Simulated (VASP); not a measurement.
Here is a VASP 6.6.1 calculation.

The input INCAR:

```
ALGO     = Normal         # electronic algorithm
EDIFF    = 1E-6           # SCF threshold, eV
ENCUT    = 520            # plane-wave cutoff, eV
GGA      = PS             # functional
ISIF     = 2              # what is computed and relaxed
ISMEAR   = 0              # smearing method
LASPH    = True           # aspherical terms in the spheres
LCHARG   = True           # write CHGCAR
LELF     = True           # ELF
LREAL    = False          # projectors in reciprocal space
LVHAR    = True         
LWAVE    = False          # write WAVECAR
NBANDS   = 10             # bands
NELM     = 100            # most SCF steps
PREC     = Accurate       # precision mode
SIGMA    = 0.05           # smearing width, eV
```

The input KPOINTS:

```
k-points
0
Gamma
  2 2 5
```

POSCAR

```
K
1.0
   10.2879550000      0.0361590000     -0.0363070000
    0.0361590000      9.8271930000     -0.0701010000
   -0.0155770000     -0.0300770000      4.3461710000
K
1
Direct
    0.0034990000      0.0002900000      0.0018150000
```

Potentials or basis: VASP PAW PBE potentials, release 64 (K_sv).

Run with:

```console
$ cat potpaw_PBE.64/K_sv/POTCAR > POTCAR
$ mpirun -np 1 vasp_std > vasp.out
```

Question: What does it give for the pressure?

Answer: 0.0 GPa.

Caveat: the PAW data sets were made with another functional, which shifts forces and pressure a little.

Cost: the PBEsol single point behind this took 2.6 min (wall time) on one MPI rank of AMD EPYC 7R13. The host was shared with other jobs, which can slow a run.
